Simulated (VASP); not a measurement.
Mn3Cu:

```
Mn Cu
1.0
     0.00000    2.91961    2.91961
     2.91961    0.00000    2.91961
     2.91961    2.91961    0.00000
Mn Cu
3 1
Direct
  0.25000 0.25000 0.25000
  0.75000 0.75000 0.75000
  0.50000 0.50000 0.50000
  0.00000 0.00000 0.00000
```

| Item | Value |
| --- | --- |
| Program | VASP 6.6.1 |
| Task | relaxation of cell and atoms |
| Functional | PBE |
| Potentials or basis | VASP PAW PBE potentials, release 64 (Mn_pv, Cu) |
| Cutoff | 600 eV |
| k mesh | 12 × 12 × 12 |
| Occupations | gaussian, width 0.1 eV |
| Spin | no spin polarisation |

At the start: pressure -21.3 GPa; volume 12.44 Å³/atom.

Question: Where does the relaxation end?

Answer: Over 4 steps the energy falls by 102.4 meV/atom and the volume is 11.08 Å³/atom (-11.0 %); space group Fm-3m (No. 225, to 0.1 Å) before and after.

Step by step:
| step | energy change (eV) | largest force (eV/Å) | pressure (GPa) | volume (Å³) |
| --- | --- | --- | --- | --- |
| 1 | 0.0000 | 0.0000 | -21.32 | 49.77 |
| 2 | 0.2444 | 0.0000 | 43.24 | 38.77 |
| 3 | -0.4092 | 0.0000 | -0.74 | 44.42 |
| 4 | -0.4095 | 0.0000 | -0.06 | 44.30 |

Final structure:
```
CELL_PARAMETERS angstrom
0.00000 2.80843 2.80843
2.80843 0.00000 2.80843
2.80843 2.80843 0.00000
ATOMIC_POSITIONS crystal
Mn 0.25000 0.25000 0.25000
Mn 0.75000 0.75000 0.75000
Mn 0.50000 0.50000 0.50000
Cu 0.00000 0.00000 0.00000
```

Caveat: the run has no spin polarisation.

Time and hardware: the PBE cell relaxation behind this (4 atoms in its input) took 12 min of wall time on one MPI rank of AMD EPYC 9R45 (Zen 5). Launch command: `mpirun -np 1 vasp_std > vasp.out`. The host was shared with other jobs, which can slow a run.
